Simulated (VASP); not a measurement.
**BN: single point with PBE**

The system is BN, a slab with vacuum.

```
CELL_PARAMETERS angstrom
2.51700 0.00000 0.00000
-1.25850 2.17979 0.00000
0.00000 0.00000 28.00000
ATOMIC_POSITIONS crystal
B 0.33333 0.66667 0.50511
N 0.66667 0.33333 0.49489
```

| Item | Value |
| --- | --- |
| Program | VASP 6.6.1 |
| Task | single point |
| Functional | PBE |
| Potentials or basis | VASP PAW PBE potentials, release 64 (B, N) |
| Cutoff | 520 eV |
| k mesh | 12 × 12 × 1 |
| Occupations | gaussian, width 0.02 eV |
| Spin | no spin polarisation |
| Dipole correction | yes |
| Further INCAR settings | ALGO = Normal; EDIFF = 1e-06; NBANDS = 11; NELMDL = -8 |

The largest force is 4.142 eV/Å and the band gap on the k mesh is 3.68 eV (least direct gap 4.21 eV).

Forces in eV/Å, atoms in the order of the input:
```
B    0.000  0.000 -4.142
N    0.000  0.000  4.142
```

Levels at points of the mesh, in eV from the valence-band top:
| k point | band 1 | band 2 | band 3 | band 4 | band 5 | band 6 | band 7 | band 8 | band 9 |
| --- | --- | --- | --- | --- | --- | --- | --- | --- | --- |
| (0.00, 0.00, 0.00) | -17.34 | -5.03 | -0.74 | -0.74 | 3.68 | 5.07 | 5.62 | 6.40 | 6.83 |
| (0.50, 0.00, 0.00) | -14.23 | -8.49 | -3.48 | -0.82 | 4.11 | 9.42 | 11.78 | 12.41 | 13.00 |

It took 2.6 min on 1 thread of Intel Xeon 8259CL, on a shared host, peak memory 0.27 GiB.
